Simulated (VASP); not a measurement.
A run of VASP 6.6.1 is set up as follows.

Contents of INCAR:

```
ALGO     = Normal         # electronic algorithm
EDIFF    = 1E-6           # SCF threshold, eV
ENCUT    = 520            # plane-wave cutoff, eV
GGA      = PE             # functional
ISIF     = 2              # what is computed and relaxed
ISMEAR   = -1             # smearing method
LASPH    = T              # aspherical terms in the spheres
LCHARG   = T              # write CHGCAR
LELF     = T              # ELF
LREAL    = Auto         
LVHAR    = T            
LWAVE    = F              # write WAVECAR
NBANDS   = 96             # bands
NELM     = 80             # most SCF steps
PREC     = Accurate       # precision mode
SIGMA    = 0.1            # smearing width, eV
```

Contents of KPOINTS:

```
k-points
0
Gamma
  2 2 1
```

The input POSCAR:

```
W8C9F2
1.0
    5.7868000000      0.0000000000      0.0000000000
   -2.8934000000      5.0115160000      0.0000000000
    0.0000000000      0.0000000000     17.2472500000
W C F
8 9 2
Direct
    0.0000000000      0.0000000000      0.0579803000
    0.0026496789      0.0006929438      0.2244839344
    0.0000000000      0.5000000000      0.0579803000
    0.0011690040      0.5022401794      0.2248627012
    0.5000000000      0.0000000000      0.0579803000
    0.4974904134      0.0002879716      0.2244842030
    0.5000000000      0.5000000000      0.0579803000
    0.5012239361      0.5021468681      0.2245982465
    0.3337609556      0.1677425988      0.1335466389
    0.3329302295      0.1658755185      0.2894547489
    0.3326951069      0.6665139243      0.1339025052
    0.3364492377      0.6716884324      0.2897837400
    0.8334477897      0.1671401533      0.1353855917
    0.8275244473      0.1558633856      0.2996576312
    0.8336181835      0.6665693699      0.1339004895
    0.8354841507      0.6717970446      0.2898100131
    0.8664756162      0.2363770227      0.3751262642
    0.6975866836      0.2691286535      0.4180458050
    1.0709723887      0.2782227255      0.4182238265
```

Potentials or basis: VASP PAW PBE potentials, release 64 (W_sv, C, F).

The run is started by

```sh
$ cat potpaw_PBE.64/W_sv/POTCAR potpaw_PBE.64/C/POTCAR potpaw_PBE.64/F/POTCAR > POTCAR
$ mpirun -np 1 vasp_std > vasp.out
```

(1) Predict the largest force.

(2) Estimate the band gap on the k mesh.

## Answers

(1) 0.561 eV/Å.

(2) zero (bands 81 and 82 overlap by 0.54 eV).

Caveat: the k points lie up to 0.63 Å⁻¹ apart, too coarse for converged energies and pressures of a metal; there is no dipole correction, which matters where the two faces differ; spin-orbit coupling is left out, which moves the levels of the heavy elements.

The PBE single point behind this (19 atoms in its input) took 6.7 min of wall time on one MPI rank of Intel Xeon 6975P-C (Granite Rapids). The host was shared with other jobs, which can slow a run.
